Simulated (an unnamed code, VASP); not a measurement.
## One calculation of Al2Cu3, two programs

Contents of INCAR:

```
PREC = Accurate
ENCUT = 600
EDIFF = 1E-6
ISMEAR = 0
SIGMA = 0.1
LREAL = F
LASPH = T
NELM = 60
ALGO = Normal
ISIF = 3
LWAVE = F
LCHARG = F
GGA = PE
IBRION = 2
NSW = 90
EDIFFG = -0.04
```

File KPOINTS:

```
Automatic mesh
0
Gamma
  6 6 1
```

Contents of POSCAR:

```
Al2Cu3
1.0
    2.6895021500      0.0000000000      0.0000000000
   -1.3447510800      2.3291771900      0.0000000000
    0.0000000000      0.0000000000     22.2109416000
Al Cu
4 6
Direct
    0.3333333300      0.6666666700      0.0500000000
    0.3333333300      0.6666666700      0.8500000000
    0.6666666700      0.3333333300      0.1500000000
    0.6666666700      0.3333333300      0.9500000000
    0.3333333300      0.6666666700      0.2500000000
    0.3333333300      0.6666666700      0.4500000000
    0.3333333300      0.6666666700      0.6500000000
    0.6666666700      0.3333333300      0.3500000000
    0.6666666700      0.3333333300      0.5500000000
    0.6666666700      0.3333333300      0.7500000000
```

Input for the unnamed code:

```yaml
crystal:
  lattice:
    - [2.68950215, 0.0, 0.0]
    - [-1.34475108, 2.32917719, 0.0]
    - [0.0, 0.0, 22.2109416]
  atoms:
    - { symbol: Al, position: [0.33333333, 0.66666667, 0.05] }
    - { symbol: Al, position: [0.33333333, 0.66666667, 0.85] }
    - { symbol: Al, position: [0.66666667, 0.33333333, 0.15] }
    - { symbol: Al, position: [0.66666667, 0.33333333, 0.95] }
    - { symbol: Cu, position: [0.33333333, 0.66666667, 0.25] }
    - { symbol: Cu, position: [0.33333333, 0.66666667, 0.45] }
    - { symbol: Cu, position: [0.33333333, 0.66666667, 0.65] }
    - { symbol: Cu, position: [0.66666667, 0.33333333, 0.35] }
    - { symbol: Cu, position: [0.66666667, 0.33333333, 0.55] }
    - { symbol: Cu, position: [0.66666667, 0.33333333, 0.75] }
basis:
  ecutwfc: 420
kpoints:
  mp_grid: { grid: [6, 6, 1] }
hamiltonian:
  xc: pbe
scf:
  occupations: { method: gaussian, width: 0.1 }
  lower_state_search: "off"
output:
  forces: true
  stress: true
  eigenvalues: true
relax:
  adjacent_minimum: "off"
  f_tol: 0.04
  max_steps: 70
  cell: { stress_tol: 0.4 }
```

Alike in both runs: task relaxation of cell and atoms; functional PBE; k mesh 6 × 6 × 1; occupations gaussian, width 0.1 eV; no spin polarisation.

|  | VASP | unnamed code |
| --- | --- | --- |
| version | VASP 6.6.1 | unnamed code |
| potentials or method | VASP PAW PBE potentials, release 64 (Al, Cu) | scalar-relativistic, plane waves, PAW |
| plane-wave cutoff (eV) | 600 | 420 |
| valence electrons in the cell | 78 | 126 |

|  | VASP | unnamed code | unnamed code less VASP |
| --- | --- | --- | --- |
| gap on the k mesh at the Fermi level, each at its own relaxed structure (eV) | none | none | - |
| relaxed volume (Å³/atom) | 13.78 | 13.71 | -0.067 |
| relaxed length of the cell vector where the two differ most in proportion (Å) | 21.650 | 21.601 | -0.0495 |

A gap of «none» marks a metal or a gap that the smearing closes. VASP's potentials hold 78 valence electrons a cell and the unnamed code's 126, so a difference there can come from the potentials and not from the codes.

The k mesh is coarse, so the values compare programs but aren't converged.

Run times:

- unnamed code: 69 s of wall time on 1 thread of an Intel Xeon at 2.5 GHz (Skylake/Cascade Lake), started by `dft run input.yaml --threads 1 --pin off --max-ram 2560MiB --backend cpu --events-out ev --progress --plain --runs-dir out`.

Each time is that of a single run on a shared host, so it is rough. The unnamed code's time covers its whole relaxation, of 6 steps. The unnamed code was a development build. These times show the scale of the cost.
